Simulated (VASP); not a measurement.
# AlO4 (I4/m) in VASP: single point with PBE

Aim: the single point of AlO4 with PBE.

All numbers are computed with VASP 6.6.1; they aren't measurements. Logs are shortened: lines on timing, memory, paths and dates and some standing lists are left out, and cuts for length are marked.

## (1) The cell of the first run

Symmetry: I4/m, No. 87, tetragonal system. The conventional cell has a = 7.049 Å, b = 7.049 Å, c = 2.834 Å, α = 90.00°, β = 90.00°, γ = 90.00°. Al (site symmetry 4/m) has 8 O at 1.98 Å within 2.6 Å. O (site symmetry m) has 2 O at 1.96 Å and 2 Al at 1.98 Å within 2.6 Å.

The cell was generated, and may not be a known phase.

## (2) Single point, PBE, collinear spin, ferromagnetic start

Contents of INCAR:

```
ALGO     = Normal         # electronic algorithm
EDIFF    = 1E-7           # SCF threshold, eV
ENCUT    = 520            # plane-wave cutoff, eV
GGA      = PE             # functional
ISIF     = 2              # what is computed and relaxed
ISMEAR   = 0              # smearing method
ISPIN    = 2              # spin polarisation
LASPH    = True           # aspherical terms in the spheres
LCHARG   = False          # write CHGCAR
LORBIT   = 11             # projections on sites
LREAL    = False          # projectors in reciprocal space
LWAVE    = False          # write WAVECAR
MAGMOM   = 0 1 1 1 1      # initial moments
NBANDS   = 26             # bands
NELM     = 150            # most SCF steps
PREC     = Accurate       # precision mode
SIGMA    = 0.1            # smearing width, eV
```

Contents of KPOINTS:

```
k-points
0
Gamma
  6 6 6
```

Contents of POSCAR:

```
AlO4
1.0
   -3.5245148426      3.5245148426      1.4170990049
    3.5245148426     -3.5245148426      1.4170990049
    3.5245148426      3.5245148426     -1.4170990049
Al O
1 4
Direct
    0.0000000000      0.0000000000      0.0000000000
    0.3033919857      0.5031134330      0.8065054188
    0.6966080143      0.4968865670      0.1934945812
    0.5031134330      0.6966080143      0.1997214473
    0.4968865670      0.3033919857      0.8002785527
```

Potentials or basis: VASP PAW PBE potentials, release 64 (Al, O).

Command:

```
cat potpaw_PBE.64/Al/POTCAR potpaw_PBE.64/O/POTCAR > POTCAR
mpirun -np 1 vasp_std > vasp.out
```

OUTCAR:

```text
EDIFF = 1E-7
   ENCUT = 520
   GGA = PE
   ISIF = 2
   ISMEAR = 0
   ISPIN = 2
   LASPH = True
   LORBIT = 11
   LREAL = False
   NELM = 150
   PREC = Accurate

 ion  position               nearest neighbor table
   1  0.000  0.000  0.000-   2 1.98   3 1.98   3 1.98   2 1.98   4 1.98   5 1.98   4 1.98   5 1.98

   2  0.303  0.503  0.807-   4 1.96   5 1.96   1 1.98   1 1.98
   3  0.697  0.497  0.193-   5 1.96   4 1.96   1 1.98   1 1.98
   4  0.503  0.697  0.200-   2 1.96   3 1.96   1 1.98   1 1.98
   5  0.497  0.303  0.800-   3 1.96   2 1.96   1 1.98   1 1.98

  LATTYP: Found a body centered tetragonal cell.
 ALAT       =     7.0490296852
 C/A-ratio  =     0.4020692402

  Lattice vectors:

 A1 = (  -3.5245148426,   3.5245148426,   1.4170990049)
 A2 = (   3.5245148426,  -3.5245148426,   1.4170990049)
 A3 = (   3.5245148426,   3.5245148426,  -1.4170990049)

Analysis of symmetry for initial positions (statically):
=====================================================================
 Subroutine PRICEL returns:
 Original cell was already a primitive cell.

 Routine SETGRP: Setting up the symmetry group for a
 body centered tetragonal supercell.

 Subroutine GETGRP returns: Found  8 space group operations
 (whereof  8 operations were pure point group operations)
 out of a pool of 16 trial point group operations.

The static configuration has the point symmetry C_4h.

Analysis of symmetry for dynamics (positions and initial velocities):
=====================================================================
 Subroutine PRICEL returns:
 Original cell was already a primitive cell.

 Routine SETGRP: Setting up the symmetry group for a
 body centered tetragonal supercell.

 Subroutine GETGRP returns: Found  8 space group operations
 (whereof  8 operations were pure point group operations)
 out of a pool of 16 trial point group operations.

The dynamic configuration has the point symmetry C_4h.

Analysis of structural, dynamic, and magnetic symmetry:
=====================================================================
 Subroutine PRICEL returns:
 Original cell was already a primitive cell.

 Routine SETGRP: Setting up the symmetry group for a
 body centered tetragonal supercell.

 Subroutine GETGRP returns: Found  8 space group operations
 (whereof  8 operations were pure point group operations)
 out of a pool of 16 trial point group operations.

The overall configuration has the point symmetry C_4h.

 Subroutine INISYM returns: Found  8 space group operations
 (whereof  8 operations are pure point group operations),
 and found     1 'primitive' translations

----------------------------------------------------------------------------------------

                                     Primitive cell

  volume of cell :      70.4140

  direct lattice vectors                    reciprocal lattice vectors
    -3.524514843  3.524514843  1.417099005     0.000000000  0.141863497  0.352833499
     3.524514843 -3.524514843  1.417099005     0.141863497  0.000000000  0.352833499
     3.524514843  3.524514843 -1.417099005     0.141863497  0.141863497  0.000000000

  length of vectors
     5.181947447  5.181947447  5.181947447     0.380285064  0.380285064  0.200625281

  position of ions in fractional coordinates (direct lattice)
     0.000000000  0.000000000  0.000000000
     0.303391986  0.503113433  0.806505419
     0.696608014  0.496886567  0.193494581
     0.503113433  0.696608014  0.199721447
     0.496886567  0.303391986  0.800278553

  ion indices of the primitive-cell ions
   primitive index   ion index
                 1           1
                 2           2
                 3           3
                 4           4
                 5           5

----------------------------------------------------------------------------------------

 KPOINTS: k-points

Automatic generation of k-mesh.
 Grid dimensions read from file:
 generate k-points for:    6    6    6

 Generating k-lattice:

  Cartesian coordinates                     Fractional coordinates (reciprocal lattice)
     0.000000000  0.023643916  0.058805583     0.166666667  0.000000000 -0.000000000
     0.023643916  0.000000000  0.058805583     0.000000000  0.166666667 -0.000000000
     0.023643916  0.023643916  0.000000000     0.000000000  0.000000000  0.166666667

  Length of vectors
     0.063380844  0.063380844  0.033437547

  Shift w.r.t. Gamma in fractional coordinates (k-lattice)
     0.000000000  0.000000000  0.000000000

 Subroutine IBZKPT returns following result:
 ===========================================

 Found     36 irreducible k-points:

 Following reciprocal coordinates:
            Coordinates               Weight
  0.000000  0.000000  0.000000      1.000000
  0.166667  0.000000  0.000000      8.000000
  0.333333  0.000000 -0.000000      8.000000
  0.500000  0.000000  0.000000      4.000000
  0.166667  0.166667  0.000000      8.000000
  0.333333  0.166667 -0.000000      8.000000
[... 16 lines left out ...]
 -0.333333  0.333333 -0.166667      4.000000
 -0.166667  0.333333  0.166667      8.000000
 [... further k-points ...]
   k-points           NKPTS =     36   k-points in BZ     NKDIM =     36   number of bands    NBANDS=     26
   number of dos      NEDOS =    301   number of ions     NIONS =      5
   total plane-waves  NPLWV =  64000
   dimension x,y,z NGX =    40 NGY =   40 NGZ =   40
   dimension x,y,z NGXF=    80 NGYF=   80 NGZF=   80
   ions per type =               1   4
   NGX,Y,Z   is equivalent  to a cutoff of  12.83, 12.83, 12.83 a.u.
   NGXF,Y,Z  is equivalent  to a cutoff of  25.67, 25.67, 25.67 a.u.
 SYSTEM =  unknown system
   PREC   = accura    normal or accurate (medium, high low for compatibility)
   ISTART =      0    job   : 0-new  1-cont  2-samecut
   ICHARG =      2    charge: 1-file 2-atom 10-const
   ISPIN  =      2    spin polarized calculation?
   LNONCOLLINEAR =      F non collinear calculations
   LSORBIT =      F    spin-orbit coupling
   LASPH  =      T    aspherical Exc in radial PAW
   ENCUT  =  520.0 eV  38.22 Ry    6.18 a.u.   9.63  9.63  9.63*2*pi/ulx,y,z
   NELM   =    150;   NELMIN=  2; NELMDL= -5     # of ELM steps
   EDIFF  = 0.1E-06   stopping-criterion for ELM
   LREAL  =      F    real-space projection
   EDIFFG = 0.1E-05   stopping-criterion for IOM
   NSW    =      0    number of steps for IOM
   IBRION =     -1    ionic relax: 0-MD 1-quasi-New 2-CG
   NFREE  =      0    steps in history (QN), initial steepest desc. (CG)
   ISIF   =      2    stress and relaxation
   ISYM   =      2    0-nonsym 1-usesym 2-fastsym
   POTIM  = 0.5000    time-step for ionic-motion
   TEBEG  =    0.0;   TEEND  =   0.0 temperature during run
   PSTRESS=    0.0 pullay stress
   NELECT =      27.0000    total number of electrons
   NUPDOWN=      -1.0000    fix difference up-down
   EMIN   =  10.00;   EMAX   =-10.00  energy-range for DOS
   EFERMI =   0.00;   METHOD = LEGACY
   ISMEAR =     0;   SIGMA  =   0.10  broadening in eV -4-tet -1-fermi 0-gaus
   EFERMI_NEDOS =   21; number of points for ismear=-14 and -15
   IALGO  =     38    algorithm
   IMIX   =      4    mixing-type and parameters
     AMIX     =   0.40;   BMIX     =  1.00
     AMIX_MAG =   1.60;   BMIX_MAG =  1.00
  volume/ion in A,a.u.               =      14.08        95.04
  Fermi-wavevector in a.u.,A,eV,Ry     =   1.189350  2.247546 19.246178  1.414554
  Thomas-Fermi vector in A             =   2.325460
   LORBIT       =     11    0 simple, 1 ext, 2 COOP (PROOUT), +10 PAW based schemes
   GGA     = PE    functional components
   LHFCALC =     F    Hartree Fock is set to
   AEXX    =    0.0000 exact exchange contribution
   IVDW    =     0    specifies the selected vdW correction
   LEPSILON=     F    determine dielectric tensor
   LRPA    =     F    only Hartree local field effects (RPA)
 spin polarized calculation
 Gauss-broadening in eV      SIGMA  =   0.10
  energy-cutoff  :      520.00
  volume of cell :       70.41
 maximum number of plane-waves:      1921
 NGX is ok and might be reduce to    40

 number of electron      26.9999999 magnetization       3.0007238

 Free energy of the ion-electron system (eV)
  ---------------------------------------------------
  ext. energy  EPLUGINS =         0.00000000
  ---------------------------------------------------
  free energy    TOTEN  =       -24.71305398 eV

  energy without entropy =      -24.70609886  energy(sigma->0) =      -24.70957642

 E-fermi :  -0.2714     XC(G=0):  -8.4700

 val. band max:       -0.2791284010   @ k =   0.5000   0.5000   0.1667
 cond. band min:      -0.2686616639   @ k =  -0.3333   0.3333   0.3333
 fundamental gap:      0.0104667371
 Fermi energy:        -0.2714078943

 spin component 1

 k-point     1 :       0.0000    0.0000    0.0000
  band No.  band energies     occupation
      1     -21.2522      1.00000
      2     -18.5994      1.00000
      3     -18.5994      1.00000
      4     -16.3339      1.00000
      5      -6.8257      1.00000
      6      -6.1091      1.00000
[... 661 lines left out ...]
     24      15.9026      0.00000
     25      16.2147      0.00000

 [... further k-points ...]

 spin component 2

 k-point     1 :       0.0000    0.0000    0.0000
  band No.  band energies     occupation
      1     -20.1459      1.00000
      2     -17.3708      1.00000
      3     -17.3708      1.00000
      4     -15.0163      1.00000
      5      -5.6009      1.00000
      6      -5.0807      1.00000
[... 661 lines left out ...]
     24      16.1994      0.00000
     25      16.3351      0.00000

 [... further k-points ...]

 [bands above 25 left out]

------------------------ aborting loop because EDIFF is reached ----------------------------------------

  FORCE on cell =-STRESS in cart. coord.  units (eV):
  Direction    XX          YY          ZZ          XY          YZ          ZX
  --------------------------------------------------------------------------------------
  -------------------------------------------------------------------------------------
  Total        0.1381002      0.1381002     -0.0749869     -0.0000001      0.0000000      0.0000000
  in kB        3.1422876      3.1422876     -1.7062278     -0.0000012      0.0000000      0.0000000
  external PRESSURE =       1.5261158 kB  Pullay stress =       0.0000000 kB

 VOLUME and BASIS-vectors are now :
 -----------------------------------------------------------------------------
  energy-cutoff  :      520.00
  volume of cell :       70.41
      direct lattice vectors                 reciprocal lattice vectors
    -3.524514843  3.524514843  1.417099005     0.000000000  0.141863497  0.352833499
     3.524514843 -3.524514843  1.417099005     0.141863497  0.000000000  0.352833499
     3.524514843  3.524514843 -1.417099005     0.141863497  0.141863497  0.000000000

 POSITION                                       TOTAL-FORCE (eV/Angst)
 -----------------------------------------------------------------------------------
      0.00000      0.00000      0.00000         0.000000      0.000000     -0.000000
      3.54646      2.13862     -0.00000         0.001048     -0.025871      0.000000
     -0.02195      1.38590      1.41710        -0.001048      0.025871      0.000000
      1.38590      0.02195      1.41710         0.025871      0.001048      0.000000
      2.13862      3.50257     -0.00000        -0.025871     -0.001048      0.000000
 -----------------------------------------------------------------------------------
    total drift:                               -0.000000     -0.000000      0.000000

  FREE ENERGIE OF THE ION-ELECTRON SYSTEM (eV)
  ---------------------------------------------------
  free  energy   TOTEN  =       -24.7130539835 eV

  energy  without entropy=      -24.7060988575  energy(sigma->0) =      -24.70957642

 total charge

# of ion       s       p       d       tot
------------------------------------------
    1        0.284   0.361   0.000   0.645
    2        1.620   3.185   0.000   4.806
    3        1.620   3.185   0.000   4.806
    4        1.620   3.185   0.000   4.806
    5        1.620   3.185   0.000   4.806
--------------------------------------------------
tot          6.766  13.102   0.000  19.868

 magnetization (x)

# of ion       s       p       d       tot
------------------------------------------
    1       -0.014  -0.015   0.000  -0.029
    2        0.011   0.627   0.000   0.638
    3        0.011   0.627   0.000   0.638
    4        0.011   0.627   0.000   0.638
    5        0.011   0.627   0.000   0.638
--------------------------------------------------
tot          0.031   2.491   0.000   2.522
```

It took 2.8 min on 1 thread of AMD EPYC 7R13 (Zen 3), shared host; peak memory 0.29 GiB.

Results:

```yaml
Free_energy: -24.7131 eV
Pressure: 0.2 GPa
Largest_force: 0.026 eV/Å
Band_gap_on_the_k_mesh: zero (filled and empty bands overlap)
Net_moment: 3.00 μB per cell
Site_moments: Al -0.03; O +0.64 μB
Valence_electrons_inside_the_program's_atomic_spheres: Al 0.65; O 4.81
```

Forces on the atoms (eV/Å):
```
Al   0.000  0.000  0.000
O    0.001 -0.026  0.000
O   -0.001  0.026  0.000
O    0.026  0.001  0.000
O   -0.026 -0.001  0.000
```

Levels at points of the mesh, in eV from the Fermi level:
Spin up:
```csv
k point,band 12,band 13,band 14,band 15,band 16,band 17,band 18,band 19
"(0.00, 0.00, 0.00)",-0.76,-0.76,-0.70,-0.23,0.53,5.39,10.07,10.20
"(0.50, 0.00, 0.00)",-2.43,-0.90,-0.89,-0.32,0.47,9.67,11.07,11.77
"(0.50, 0.50, 0.00)",-1.64,-0.74,-0.65,-0.59,0.38,5.99,8.27,10.49
"(0.50, 0.50, 0.50)",-1.56,-1.56,-1.02,-0.61,0.12,6.42,9.06,9.06
```
Spin down:
```
           k point  band 8  band 9  band 10  band 11  band 12  band 13  band 14  band 15  band 16  band 17
(0.00, 0.00, 0.00)   -2.98   -2.90    -1.45    -1.45    -0.06     0.92     0.92     1.86     2.02     5.67
(0.50, 0.00, 0.00)   -3.90   -3.73    -2.55    -2.47    -1.89     0.73     0.75     1.75     1.95     9.88
(0.50, 0.50, 0.00)   -2.94   -2.57    -1.48    -1.39    -0.17    -0.02     0.95     1.33     1.94     6.28
(0.50, 0.50, 0.50)   -2.66   -2.66    -1.42    -1.42    -0.05    -0.05     0.02     0.84     1.54     6.71
```

Caveat: the k points lie up to 0.40 Å⁻¹ apart.
